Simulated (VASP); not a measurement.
Crystal: HfGe.

```
Hf Ge
1.0
     3.50084    0.00000    0.00000
     0.00000    3.50084    0.00000
     0.00000    0.00000    3.50084
Hf Ge
1 1
Direct
  0.00000 0.00000 0.00000
  0.50000 0.50000 0.50000
```

| Quantity | Value |
| --- | --- |
| Program | VASP 6.6.1 |
| Task | relaxation of cell and atoms |
| Functional | PBE-based screened hybrid with 25 % exact exchange |
| Potentials or basis | VASP PAW PBE potentials, release 64 (Hf_pv, Ge_d) |
| Cutoff | 620 eV |
| k mesh | 4 × 4 × 4 |
| Occupations | fermi-dirac, width 0.05 eV |
| Spin | no spin polarisation |

At the start: pressure -12.4 GPa; volume 21.45 Å³/atom.

Task: Where does the relaxation end?

Result: Over 4 steps the energy falls by 112.9 meV/atom and the volume is 18.82 Å³/atom (-12.3 %); space group Pm-3m (No. 221, to 0.1 Å) before and after.

The path:
```
step  energy change (eV)  largest force (eV/Å)  pressure (GPa)  volume (Å³)
   1              0.0000                0.0000          -12.39        42.91
   2             -0.0098                0.0000           17.80        33.40
   3             -0.2257                0.0000           -0.35        37.74
   4             -0.2258                0.0000            0.06        37.64
```

Final structure:
```yaml
crystal:
  lattice:
    - [3.35145, 0.00000, 0.00000]
    - [0.00000, 3.35145, 0.00000]
    - [0.00000, 0.00000, 3.35145]
  atoms:
    - { symbol: Hf, position: [0.00000, 0.00000, 0.00000] }
    - { symbol: Ge, position: [0.50000, 0.50000, 0.50000] }
```

Caveat: the k points lie up to 0.47 Å⁻¹ apart in the final cell, too coarse for converged energies and pressures of a metal; the PAW data sets were made with another functional, which shifts forces and pressure a little.

Run time: the VASP run behind this (2 atoms in its input) took 21 min of wall time on 8 MPI ranks of Intel Xeon Platinum 8375C (Ice Lake). Launch command: `mpirun -np 8 vasp_std > vasp.out`. The host was shared with other jobs.
